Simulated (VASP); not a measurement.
# PrScO (P4/mmm) in VASP: notebook

PrScO is run at these levels: PBE; tasks: single point.

Everything below comes from runs of VASP 6.6.1. Logs are shortened: lines on timing, memory, paths and dates and some standing lists are left out, and cuts for length are marked.

## (1) The cell of the first run

The structure is tetragonal, space group P4/mmm (No. 123). The conventional cell has a = 3.719 Å, b = 3.719 Å, c = 4.222 Å, α = 90.00°, β = 90.00°, γ = 90.00°. Pr (site symmetry 4/mmm) has 4 O at 2.63 Å and 8 Sc at 3.37 Å within 3.5 Å. Within 2.8 Å of Sc (site symmetry 4/mmm) lie 2 O at 2.11 Å. Within 2.8 Å of O (site symmetry 4/mmm) lie 2 Sc at 2.11 Å and 4 Pr at 2.63 Å.

The cell was generated, and may not be a known phase.

## (2) Single point, PBE

Contents of INCAR:

```
  ALGO = Normal
  EDIFF = 1E-6
  ENCUT = 600
  GGA = PE
  GGA_COMPAT = F
  ISIF = 2
  ISMEAR = 0
  LASPH = T
  LCHARG = T
  LELF = T
  LMAXMIX = 6
  LREAL = F
  LVHAR = T
  LWAVE = F
  NBANDS = 21
  NELM = 200
  PREC = Accurate
  SIGMA = 0.1
```

Contents of KPOINTS:

```
k-points
0
Gamma
  10 10 8
```

Contents of POSCAR:

```
PrScO
1.0
    3.7187184948      0.0000000000      0.0000000000
    0.0000000000      3.7187184948      0.0000000000
    0.0000000000      0.0000000000      4.2220819281
Pr Sc O
1 1 1
Direct
    0.0000000000      0.0000000000      0.5000000000
    0.5000000000      0.5000000000      0.0000000000
    0.5000000000      0.5000000000      0.5000000000
```

Potentials or basis: VASP PAW PBE potentials, release 64 (Pr_3, Sc_sv, O), 4f in core.

Run with:

```console
cat potpaw_PBE.64/Pr_3/POTCAR potpaw_PBE.64/Sc_sv/POTCAR potpaw_PBE.64/O/POTCAR > POTCAR
mpirun -np 1 vasp_std > vasp.out
```

OUTCAR:

```text
EDIFF = 1E-6
   ENCUT = 600
   GGA = PE
   ISIF = 2
   ISMEAR = 0
   LASPH = T
   LREAL = F
   NELM = 200
   PREC = Accurate

 ion  position               nearest neighbor table
   1  0.000  0.000  0.500-   3 2.63   3 2.63   3 2.63   3 2.63   2 3.37   2 3.37   2 3.37   2 3.37
                             2 3.37   2 3.37   2 3.37   2 3.37
   2  0.500  0.500  0.000-   3 2.11   3 2.11   1 3.37   1 3.37   1 3.37   1 3.37   1 3.37   1 3.37
                             1 3.37   1 3.37
   3  0.500  0.500  0.500-   2 2.11   2 2.11   1 2.63   1 2.63   1 2.63   1 2.63

  LATTYP: Found a simple tetragonal cell.
 ALAT       =     3.7187184948
 C/A-ratio  =     1.1353593809

  Lattice vectors:

 A1 = (   3.7187184948,   0.0000000000,   0.0000000000)
 A2 = (   0.0000000000,   3.7187184948,   0.0000000000)
 A3 = (   0.0000000000,   0.0000000000,   4.2220819281)

Analysis of symmetry for initial positions (statically):
=====================================================================
 Subroutine PRICEL returns:
 Original cell was already a primitive cell.

 Routine SETGRP: Setting up the symmetry group for a
 simple tetragonal supercell.

 Subroutine GETGRP returns: Found 16 space group operations
 (whereof 16 operations were pure point group operations)
 out of a pool of 16 trial point group operations.

The static configuration has the point symmetry D_4h.

Analysis of symmetry for dynamics (positions and initial velocities):
=====================================================================
 Subroutine PRICEL returns:
 Original cell was already a primitive cell.

 Routine SETGRP: Setting up the symmetry group for a
 simple tetragonal supercell.

 Subroutine GETGRP returns: Found 16 space group operations
 (whereof 16 operations were pure point group operations)
 out of a pool of 16 trial point group operations.

The dynamic configuration has the point symmetry D_4h.

 Subroutine INISYM returns: Found 16 space group operations
 (whereof 16 operations are pure point group operations),
 and found     1 'primitive' translations

----------------------------------------------------------------------------------------

                                     Primitive cell

  volume of cell :      58.3866

  direct lattice vectors                    reciprocal lattice vectors
     3.718718495  0.000000000  0.000000000     0.268909841  0.000000000  0.000000000
     0.000000000  3.718718495  0.000000000     0.000000000  0.268909841  0.000000000
[... 80 lines left out ...]
   ICHARG =      2    charge: 1-file 2-atom 10-const
   ISPIN  =      1    spin polarized calculation?
   LNONCOLLINEAR =      F non collinear calculations
   LSORBIT =      F    spin-orbit coupling
   LASPH  =      T    aspherical Exc in radial PAW
   ENCUT  =  600.0 eV  44.10 Ry    6.64 a.u.   7.43  7.43  8.43*2*pi/ulx,y,z
   NELM   =    200;   NELMIN=  2; NELMDL= -5     # of ELM steps
   EDIFF  = 0.1E-05   stopping-criterion for ELM
   LREAL  =      F    real-space projection
   EDIFFG = 0.1E-04   stopping-criterion for IOM
   NSW    =      0    number of steps for IOM
   IBRION =     -1    ionic relax: 0-MD 1-quasi-New 2-CG
   NFREE  =      0    steps in history (QN), initial steepest desc. (CG)
   ISIF   =      2    stress and relaxation
   ISYM   =      2    0-nonsym 1-usesym 2-fastsym
   POTIM  = 0.5000    time-step for ionic-motion
   TEBEG  =    0.0;   TEEND  =   0.0 temperature during run
   PSTRESS=    0.0 pullay stress
   NELECT =      28.0000    total number of electrons
   NUPDOWN=      -1.0000    fix difference up-down
   EMIN   =  10.00;   EMAX   =-10.00  energy-range for DOS
   EFERMI =   0.00;   METHOD = LEGACY
   ISMEAR =     0;   SIGMA  =   0.10  broadening in eV -4-tet -1-fermi 0-gaus
   EFERMI_NEDOS =   21; number of points for ismear=-14 and -15
   IALGO  =     38    algorithm
   IMIX   =      4    mixing-type and parameters
     AMIX     =   0.40;   BMIX     =  1.00
     AMIX_MAG =   1.60;   BMIX_MAG =  1.00
  volume/ion in A,a.u.               =      19.46       131.34
  Fermi-wavevector in a.u.,A,eV,Ry     =   1.281415  2.421523 22.341093  1.642024
  Thomas-Fermi vector in A             =   2.413786
   LORBIT       =      0    0 simple, 1 ext, 2 COOP (PROOUT), +10 PAW based schemes
   GGA     = PE    functional components
   LHFCALC =     F    Hartree Fock is set to
   AEXX    =    0.0000 exact exchange contribution
   IVDW    =     0    specifies the selected vdW correction
   LEPSILON=     F    determine dielectric tensor
   LRPA    =     F    only Hartree local field effects (RPA)
 non-spin polarized calculation
 Gauss-broadening in eV      SIGMA  =   0.10
  energy-cutoff  :      600.00
  volume of cell :       58.39
 maximum number of plane-waves:      1985
 NGX is ok and might be reduce to    30
   NGX = 15   NGY = 15   NGZ = 17

 number of electron      27.9999997 magnetization

 Free energy of the ion-electron system (eV)
  ---------------------------------------------------
  ext. energy  EPLUGINS =         0.00000000
  ---------------------------------------------------
  free energy    TOTEN  =       -21.88041937 eV

  energy without entropy =      -21.87530374  energy(sigma->0) =      -21.87786156

 E-fermi :   4.9216     XC(G=0): -10.5505

 val. band max:        4.8775581127   @ k =   0.3000   0.1000   0.3750
 cond. band min:       4.9384677414   @ k =   0.1000   0.1000   0.5000
 fundamental gap:      0.0609096287
 Fermi energy:         4.9216418471

 k-point     1 :       0.0000    0.0000    0.0000
  band No.  band energies     occupation
      1     -44.6528      2.00000
      2     -31.4068      2.00000
      3     -23.3856      2.00000
      4     -23.2765      2.00000
      5     -23.2765      2.00000
      6     -14.6428      2.00000
[... 565 lines left out ...]
     20       8.1830      0.00000
     21       9.3004      0.00000

 [... further k-points ...]
[... 5 lines left out ...]
  --------------------------------------------------------------------------------------
  -------------------------------------------------------------------------------------
  Total       -0.0067547     -0.0067547      0.3177270      0.0000000      0.0000000      0.0000000
  in kB       -0.1853541     -0.1853541      8.7186951      0.0000000      0.0000000      0.0000000
  external PRESSURE =       2.7826623 kB  Pullay stress =       0.0000000 kB

 VOLUME and BASIS-vectors are now :
 -----------------------------------------------------------------------------
  energy-cutoff  :      600.00
  volume of cell :       58.39
      direct lattice vectors                 reciprocal lattice vectors
     3.718718495  0.000000000  0.000000000     0.268909841  0.000000000  0.000000000
     0.000000000  3.718718495  0.000000000     0.000000000  0.268909841  0.000000000
     0.000000000  0.000000000  4.222081928     0.000000000  0.000000000  0.236849975

 POSITION                                       TOTAL-FORCE (eV/Angst)
 -----------------------------------------------------------------------------------
      0.00000      0.00000      2.11104         0.000000      0.000000      0.000000
      1.85936      1.85936      0.00000         0.000000      0.000000      0.000000
      1.85936      1.85936      2.11104         0.000000      0.000000      0.000000
 -----------------------------------------------------------------------------------
    total drift:                                0.000000      0.000000     -0.000000

  FREE ENERGIE OF THE ION-ELECTRON SYSTEM (eV)
  ---------------------------------------------------
  free  energy   TOTEN  =       -21.8804193729 eV

  energy  without entropy=      -21.8753037401  energy(sigma->0) =      -21.87786156
```

Run time: 2.7 min. Hardware: 1 thread of Intel Xeon Platinum 8259CL at 2.50GHz (Skylake/Cascade Lake), shared host; peak memory 0.31 GiB.

Results:

```yaml
Free_energy: -21.8804 eV
Pressure: 0.3 GPa
Band_gap_on_the_k_mesh: zero (bands 14 and 15 overlap by 1.38 eV)
```

Stress tensor (GPa, compression positive):
```
-0.02  0.00  0.00
 0.00 -0.02  0.00
 0.00  0.00  0.87
```

Caveat: spin-orbit coupling is left out, which moves the levels of the heavy elements; the 4f electrons are frozen in the core, so they carry no moment and show no levels; the run has no spin polarisation. Spin polarisation is off, so any magnetic state and its effect on volume and gap are missing.

## (3) Single point, PBE

Contents of INCAR:

```
SYSTEM = PrScO
PREC = Accurate ; ENCUT = 600
EDIFF = 1E-6 ; ISMEAR = 0
SIGMA = 0.1 ; LREAL = .False.
LASPH = .True. ; NELM = 200
ALGO = Normal ; ISIF = 2
LWAVE = .False. ; LCHARG = .True.
GGA = PE ; LELF = .True.
LVHAR = .True. ; NBANDS = 21
GGA_COMPAT = .False. ; LMAXMIX = 6
```

Contents of KPOINTS:

```
Automatic mesh
0
Gamma
  10 10 8
  0 0 0
```

POSCAR is that of step 2.

Potentials or basis: VASP PAW PBE potentials, release 64 (Pr_3, Sc_sv, O), 4f in core.

Run with:

```console
cat potpaw_PBE.64/Pr_3/POTCAR potpaw_PBE.64/Sc_sv/POTCAR potpaw_PBE.64/O/POTCAR > POTCAR
mpirun -np 1 vasp_std > vasp.out
```

Run time: 2.8 min. Hardware: 1 thread of Intel Xeon Platinum 8259CL at 2.50GHz (Skylake/Cascade Lake), shared host; peak memory 0.31 GiB.

Results (log left out):

```yaml
Free_energy: -21.8804 eV
Pressure: 0.3 GPa
Band_gap_on_the_k_mesh: zero (bands 14 and 15 overlap by 1.38 eV)
```

Stress tensor (GPa, compression positive):
```
-0.02  0.00  0.00
 0.00 -0.02  0.00
 0.00  0.00  0.87
```

Levels at points of the mesh, in eV from the Fermi level:
```tsv
k point	band 10	band 11	band 12	band 13	band 14	band 15	band 16	band 17	band 18	band 19
(0.00, 0.00, 0.00)	-4.47	-4.36	-4.36	-3.53	-1.79	1.02	1.02	1.82	1.91	2.36
(0.50, 0.00, 0.00)	-6.01	-5.53	-4.71	-1.15	-0.47	1.11	1.72	1.96	1.99	2.51
(0.50, 0.50, 0.00)	-4.39	-4.39	-4.39	-1.44	-0.80	-0.80	2.38	2.89	2.89	2.99
(0.00, 0.00, 0.50)	-6.20	-4.67	-4.67	-1.51	-0.56	0.25	1.72	2.09	2.09	2.42
(0.50, 0.00, 0.50)	-6.46	-6.28	-5.84	-1.84	0.44	1.19	1.74	2.91	3.07	3.11
(0.50, 0.50, 0.50)	-6.12	-4.70	-4.70	-1.00	-1.00	0.50	2.51	2.51	3.01	3.27
```

Caveat: spin-orbit coupling is left out, which moves the levels of the heavy elements; the 4f electrons are frozen in the core, so they carry no moment and show no levels; the run has no spin polarisation. With open d or f shells a metallic result of PBE can be an artefact of self-interaction; +U or a hybrid may open a gap.

The gap in the log of VASP goes by the Fermi energy; the results here count the filled bands.